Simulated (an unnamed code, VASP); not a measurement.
**TiO2 in VASP and in the unnamed code**

```xyz
6
Lattice="-1.8862 1.8862 4.7411 1.8862 -1.8862 4.7411 1.8862 1.8862 -4.7411" Properties=species:S:1:pos:R:3 pbc="T T T"
Ti    0.0000    0.0000    0.0000
Ti    0.0000    1.8862    2.3705
O     0.0000    0.0000    1.9590
O     0.0000    1.8862    4.3296
O     0.0000    1.8862    0.4115
O     0.0000    0.0000    7.5232
```

Change from the starting cell: volume scaled by 0.99, crystal datasets.

Alike in both runs: task electric field gradients; functional PBE; k mesh 13 × 13 × 13; occupations fermi-dirac, width 0.08 eV; no spin polarisation.

|  | VASP | unnamed code |
| --- | --- | --- |
| version | VASP 6.6.1 | unnamed code |
| potentials or method | VASP PAW PBE potentials, release 64 (Ti_sv, O), cutoff 520 eV | all-electron PAW with datasets made for the crystal, scalar-relativistic |

VASP gave:

```
pressure (GPa)                                                : 9.0
traceless stress, the component that is largest in VASP (GPa) : 3.01
rms of the force components (eV/Å)                            : 0.203
size of Vzz on the site where it differs most (V/Å²)          : 16.5
```

Question: Which values does the unnamed code return?

Answer: Pressure (GPa): 8.3; traceless stress, the component that is largest in VASP (GPa): 2.90; rms of the force components (eV/Å): 0.192; size of Vzz on the site where it differs most (V/Å²): 17.3.

Atom by atom the forces differ by 0.011 eV/Å (rms over components). The unnamed code ran all-electron here, and VASP with PAW potentials.

Cost of the runs:

|  | VASP | unnamed code |
| --- | --- | --- |
| wall time | not given | 70 s |
| run on | 1 core | 2 threads |
| processor | Intel Xeon Platinum 8375C (Ice Lake) | Intel Xeon Platinum 8375C (Ice Lake) |
| launch command | `mpirun -np 1 vasp_std > vasp.out` | `dft run input.yaml --threads 2 --pin off --max-ram 6144MiB --backend cpu --events-out ev --progress --plain --runs-dir out` |

Each time is that of a single run on a host shared with other jobs, which can slow it. A run may also have computed things that aren't shown. The unnamed code was a development build. These times show the scale of the cost.
